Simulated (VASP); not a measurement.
# WSe2 in VASP: single point with PBEsol+D3(BJ)

Aim: the single point of WSe2 with PBEsol+D3(BJ).

All numbers are computed with VASP 6.6.1; they aren't measurements. Logs are shortened: lines on timing, memory, paths and dates and some standing lists are left out, and cuts for length are marked.

**1. The cell of the first run**

The cell holds a sheet with vacuum, 3 atoms: a = 3.240 Å, b = 3.240 Å, c = 30.520 Å, α = 90.00°, β = 90.00°, γ = 120.00°.

**2. Single point, PBEsol+D3(BJ)**

Input file INCAR:

```
ALGO = Normal
DIPOL = 0.5 0.5 0.284
EDIFF = 1E-6
ENCUT = 400
GGA = PS
GGA_COMPAT = F
IDIPOL = 3
ISIF = 2
ISMEAR = 0
IVDW = 12
LASPH = T
LCHARG = F
LDIPOL = T
LREAL = F
LWAVE = F
NBANDS = 20
NELM = 120
NELMDL = -8
PREC = Accurate
SIGMA = 0.03
```

Input file KPOINTS:

```
k-points
0
Gamma
  12 12 1
```

Input file POSCAR:

```
WSe2
1.0
    3.2404361243      0.0000000000      0.0000000000
   -1.6202180622      2.8063000030      0.0000000000
    0.0000000000      0.0000000000     30.5199999966
Se W
2 1
Direct
    0.6666666667      0.3333333333      0.2293367500
    0.6666666667      0.3333333333      0.3394705896
    0.3333333333      0.6666666667      0.2844036698
```

Potentials or basis: VASP PAW PBE potentials, release 64 (Se, W_sv).

Command:

```sh
$ cat potpaw_PBE.64/Se/POTCAR potpaw_PBE.64/W_sv/POTCAR > POTCAR
$ mpirun -np 1 vasp_std > vasp.out
```

OUTCAR:

```text
EDIFF = 1E-6
   ENCUT = 400
   GGA = PS
   ISIF = 2
   ISMEAR = 0
   IVDW = 12
   LASPH = T
   LREAL = F
   NELM = 120
   NELMDL = -8
   PREC = Accurate
 IVDW          = 12

 ion  position               nearest neighbor table
   1  0.667  0.333  0.229-   3 2.51   3 2.51   3 2.51
   2  0.667  0.333  0.339-   3 2.51   3 2.51   3 2.51
   3  0.333  0.667  0.284-   1 2.51   2 2.51   1 2.51   2 2.51   1 2.51   2 2.51

  LATTYP: Found a hexagonal cell.
 ALAT       =     3.2404361243
 C/A-ratio  =     9.4184852982

  Lattice vectors:

 A1 = (   3.2404361243,   0.0000000000,   0.0000000000)
 A2 = (  -1.6202180622,   2.8063000030,   0.0000000000)
 A3 = (   0.0000000000,   0.0000000000,  30.5199999966)

Analysis of symmetry for initial positions (statically):
=====================================================================
 Subroutine PRICEL returns:
 Original cell was already a primitive cell.

 Routine SETGRP: Setting up the symmetry group for a
 hexagonal supercell.

 Subroutine GETGRP returns: Found 12 space group operations
 (whereof  6 operations were pure point group operations)
 out of a pool of 24 trial point group operations.

The static configuration has the point symmetry C_3v.
 The point group associated with its full space group is D_3h.

Analysis of symmetry for dynamics (positions and initial velocities):
=====================================================================
 Subroutine PRICEL returns:
 Original cell was already a primitive cell.

 Routine SETGRP: Setting up the symmetry group for a
 hexagonal supercell.

 Subroutine GETGRP returns: Found 12 space group operations
 (whereof  6 operations were pure point group operations)
 out of a pool of 24 trial point group operations.

The dynamic configuration has the point symmetry C_3v.
 The point group associated with its full space group is D_3h.

 Subroutine INISYM returns: Found 12 space group operations
 (whereof  6 operations are pure point group operations),
 and found     1 'primitive' translations

----------------------------------------------------------------------------------------

                                     Primitive cell

  volume of cell :     277.5378

  direct lattice vectors                    reciprocal lattice vectors
     3.240436124  0.000000000  0.000000000     0.308600436  0.178170545  0.000000000
    -1.620218062  2.806300003  0.000000000     0.000000000  0.356341089  0.000000000
[... 86 lines left out ...]
   NFREE  =      0    steps in history (QN), initial steepest desc. (CG)
   ISIF   =      2    stress and relaxation
   ISYM   =      2    0-nonsym 1-usesym 2-fastsym
   POTIM  = 0.5000    time-step for ionic-motion
   TEBEG  =    0.0;   TEEND  =   0.0 temperature during run
   PSTRESS=    0.0 pullay stress
   NELECT =      26.0000    total number of electrons
   NUPDOWN=      -1.0000    fix difference up-down
   EMIN   =  10.00;   EMAX   =-10.00  energy-range for DOS
   EFERMI =   0.00;   METHOD = LEGACY
   ISMEAR =     0;   SIGMA  =   0.03  broadening in eV -4-tet -1-fermi 0-gaus
   EFERMI_NEDOS =   21; number of points for ismear=-14 and -15
   IALGO  =     38    algorithm
   IMIX   =      4    mixing-type and parameters
     AMIX     =   0.40;   BMIX     =  1.00
     AMIX_MAG =   1.60;   BMIX_MAG =  1.00
  volume/ion in A,a.u.               =      92.51       624.31
  Fermi-wavevector in a.u.,A,eV,Ry     =   0.743519  1.405047  7.521574  0.552820
  Thomas-Fermi vector in A             =   1.838653
   LORBIT       =      0    0 simple, 1 ext, 2 COOP (PROOUT), +10 PAW based schemes
   GGA     = PS    functional components
   LHFCALC =     F    Hartree Fock is set to
   AEXX    =    0.0000 exact exchange contribution
   IVDW    =    12    specifies the selected vdW correction
   LEPSILON=     F    determine dielectric tensor
   LRPA    =     F    only Hartree local field effects (RPA)
 non-spin polarized calculation
 Gauss-broadening in eV      SIGMA  =   0.03
  energy-cutoff  :      400.00
  volume of cell :      277.54
 maximum number of plane-waves:      5075
 NGX is ok and might be reduce to    24

 dipolmoment           0.000000      0.000000     -0.000017 electrons x Angstroem

 number of electron      26.0000003 magnetization

 dipolmoment           0.000000      0.000000      0.000003 electrons x Angstroem

 Free energy of the ion-electron system (eV)
  ---------------------------------------------------
  ext. energy  EPLUGINS =         0.00000000
  ---------------------------------------------------
  free energy    TOTEN  =       -23.22463672 eV

  energy without entropy =      -23.22463672  energy(sigma->0) =      -23.22463672

 E-fermi :  -2.5107     XC(G=0):  -2.6920

 val. band max:       -2.7152760370   @ k =   0.3333   0.3333   0.0000
 cond. band min:      -1.0654877886   @ k =   0.1667   0.1667   0.0000
 fundamental gap:      1.6497882485
 Fermi energy:        -2.5107307401

 k-point     1 :       0.0000    0.0000    0.0000
  band No.  band energies     occupation
      1     -76.6227      2.00000
      2     -40.9117      2.00000
      3     -40.7296      2.00000
      4     -40.7296      2.00000
      5     -17.7165      2.00000
      6     -16.4163      2.00000
[... 426 lines left out ...]
     19       3.9111      0.00000
     20       6.0070      0.00000

------------------------ aborting loop because EDIFF is reached ----------------------------------------

 vacuum level on the upper side and lower side of the slab       (xc-potential included)        -0.009        -0.009

 Edisp (eV)   -0.87573

 E8    (eV) :    -0.6110

  FORCE on cell =-STRESS in cart. coord.  units (eV):
  Direction    XX          YY          ZZ          XY          YZ          ZX
  --------------------------------------------------------------------------------------
  -------------------------------------------------------------------------------------
  Total       0.13027     0.13027     0.19111    -0.00000    -0.00000     0.00000
  in kB       0.75200     0.75200     1.10326    -0.00000    -0.00000     0.00000
  external pressure =        0.87 kB  Pullay stress =        0.00 kB

 VOLUME and BASIS-vectors are now :
 -----------------------------------------------------------------------------
  energy-cutoff  :      400.00
  volume of cell :      277.54
      direct lattice vectors                 reciprocal lattice vectors
     3.240436124  0.000000000  0.000000000     0.308600436  0.178170545  0.000000000
    -1.620218062  2.806300003  0.000000000     0.000000000  0.356341089  0.000000000
     0.000000000  0.000000000 30.519999997     0.000000000  0.000000000  0.032765400

 POSITION                                       TOTAL-FORCE (eV/Angst)
 -----------------------------------------------------------------------------------
      1.62022      0.93543      6.99936         0.000000     -0.000000     -0.065519
      1.62022      0.93543     10.36064         0.000000     -0.000000      0.065519
     -0.00000      1.87087      8.68000        -0.000000      0.000000      0.000000
 -----------------------------------------------------------------------------------
    total drift:                                0.000000     -0.000000      0.000178

  FREE ENERGIE OF THE ION-ELECTRON SYSTEM (eV)
  ---------------------------------------------------
  free  energy   TOTEN  =       -24.1003708233 eV

  energy  without entropy=      -24.1003708233  energy(sigma->0) =      -24.10037082

 vacuum level on the upper side and lower side of the slab         2.384         2.384
```

stdout:

```text
POSCAR found type information on POSCAR SeW
 POSCAR found :  2 types and       3 ions
 scaLAPACK will be used
 -----------------------------------------------------------------------------
|                                                                             |
|                                                                             |
|     You enforced a specific xc type in the INCAR file but a different       |
|     I HOPE YOU KNOW WHAT YOU ARE DOING!                                     |
|                                                                             |
 -----------------------------------------------------------------------------

 LDA part: xc-table for (Slater+PW92), standard interpolation
 POSCAR, INCAR and KPOINTS ok, starting setup
 FFT: planning ... GRIDC
 FFT: planning ... GRID_SOFT
 FFT: planning ... GRID
 WAVECAR not read
 entering main loop
```

It took 2.1 min on 1 thread of Intel Xeon (Emerald Rapids), shared host; peak memory 0.37 GiB.

Results:

```
Free energy                : -24.1004 eV
Largest force              : 0.066 eV/Å
Band gap on the k mesh     : 1.65 eV (least direct gap 1.81 eV)
Dispersion energy per atom : -0.292 eV
```

Forces on the atoms (eV/Å):
```
Se   0.000  0.000 -0.066
Se   0.000  0.000  0.066
W    0.000  0.000  0.000
```

Levels at points of the mesh, in eV from the valence-band top:
```
           k point  band 11  band 12  band 13  band 14  band 15  band 16
(0.00, 0.00, 0.00)    -1.10    -1.10    -0.52     3.15     3.15     3.33
(0.50, 0.00, 0.00)    -2.26    -1.05    -0.77     2.65     2.91     3.78
```

Caveat: the PAW data sets were made with another functional, which shifts forces and pressure a little; spin-orbit coupling is left out, which moves the levels of the heavy elements.
